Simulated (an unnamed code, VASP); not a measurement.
**Two plane-wave programs on Te**

```xyz
3
Lattice="5.8017 0.0000 0.0000 -2.9009 5.0244 0.0000 0.0000 0.0000 3.4113" Properties=species:S:1:pos:R:3 pbc="T T T"
Te    0.0000    0.0000    0.0000
Te    0.0000    3.3496    1.7057
Te    2.9009    1.6748    1.7057
```

Alike in both runs: task single point; functional revPBE; k mesh 8 × 8 × 11; occupations fermi-dirac, width 0.1 eV; no spin polarisation.

|  | VASP | unnamed code |
| --- | --- | --- |
| version | VASP 6.6.1 | unnamed code |
| potentials or method | VASP PAW PBE potentials, release 64 (Te) | plane waves (420 eV) with PAW, scalar-relativistic |
| plane-wave cutoff (eV) | 500 | 420 |
| valence electrons in the cell | 18 | 48 |

|  | VASP | unnamed code | unnamed code less VASP |
| --- | --- | --- | --- |
| pressure (GPa) | -4.3 | -4.2 | +0.06 |
| traceless stress, the component that is largest in VASP (GPa) | -1.17 | -1.16 | +0.003 |

VASP's potentials were made for PBE, not for revPBE. VASP's potentials hold 18 valence electrons a cell and the unnamed code's 48, so a difference there can come from the potentials and not from the codes.

Spin-orbit coupling is off throughout.

Cost of the runs:

|  | VASP | unnamed code |
| --- | --- | --- |
| wall time | not given | 5 s |
| run on | 1 core | 2 threads |
| processor | virtual AMD Turin | Intel Xeon Platinum 8488C (Sapphire Rapids) |
| launch command | `mpirun -np 1 vasp_std > vasp.out` | not recorded |

Each run was timed once on a shared host, so it is rough. A time includes anything else that the run computed. The unnamed code was a development build.
